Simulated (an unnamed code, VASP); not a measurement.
# Sr: VASP beside the unnamed code

INCAR

```
PREC = Accurate ; ENCUT = 400
EDIFF = 1E-6 ; ISMEAR = 0
SIGMA = 0.1 ; LREAL = F
LASPH = T ; NELM = 120
ALGO = Normal ; ISIF = 2
LWAVE = F ; LCHARG = F
GGA = PE ; NBANDS = 17
GGA_COMPAT = F
```

KPOINTS

```
regular mesh
0
Gamma
  8 8 8
```

POSCAR

```
Sr
1.0
    2.1261644650     -5.6696848400      0.0000000000
    2.1261644650      5.6696848400      0.0000000000
    0.0000000000      0.0000000000      4.5218371500
Sr
2
Direct
    0.8606865500      0.1393134500      0.7500000000
    0.1393134500      0.8606865500      0.2500000000
```

Input for the unnamed code:

```yaml
crystal:
  lattice:
    - [2.126164465, -5.66968484, 0.0]
    - [2.126164465, 5.66968484, 0.0]
    - [0.0, 0.0, 4.52183715]
  atoms:
    - { symbol: Sr, position: [0.86068655, 0.13931345, 0.75] }
    - { symbol: Sr, position: [0.13931345, 0.86068655, 0.25] }
basis:
  ecutwfc: 420
  fft_grid_basis: typed
kpoints:
  mp_grid: { grid: [8, 8, 8] }
hamiltonian:
  xc: pbe
scf:
  occupations: { method: gaussian, width: 0.1 }
output:
  forces: true
  stress: true
  eigenvalues: true
  bader: true
  write_density: true
  volumetric_format: npy
```

Alike in both runs: task single point; functional PBE; k mesh 8 × 8 × 8; occupations gaussian, width 0.1 eV; no spin polarisation.

```csv
,VASP,unnamed code
version,VASP 6.6.1,unnamed code
potentials or method,"VASP PAW PBE potentials, release 64 (Sr_sv)","scalar-relativistic, plane waves, PAW"
plane-wave cutoff (eV),400,420
valence electrons in the cell,20,20
```

```csv
,VASP,unnamed code,unnamed code less VASP
gap on the k mesh at the Fermi level (eV),none,none,-
rms of the force components (eV/Å),0.107,0.107,-0.0006
```

Atom by atom the forces differ by 0.001 eV/Å (rms over components). A gap of «none» marks a metal or a gap that the smearing closes. With one functional, cell and mesh, what is left measures potentials, basis and numerics.

Cost of the runs:

- unnamed code: 19 s of wall time on 1 thread of an Arm Neoverse V1, started by `dft run input.yaml --threads 1 --pin off --max-ram 2560MiB --backend cpu --events-out ev --progress --plain --runs-dir out`.

Each time is that of a single run on a host shared with other jobs, which can slow it. A run may also have computed things that aren't shown. The unnamed code was a development build. These times show the scale of the cost.
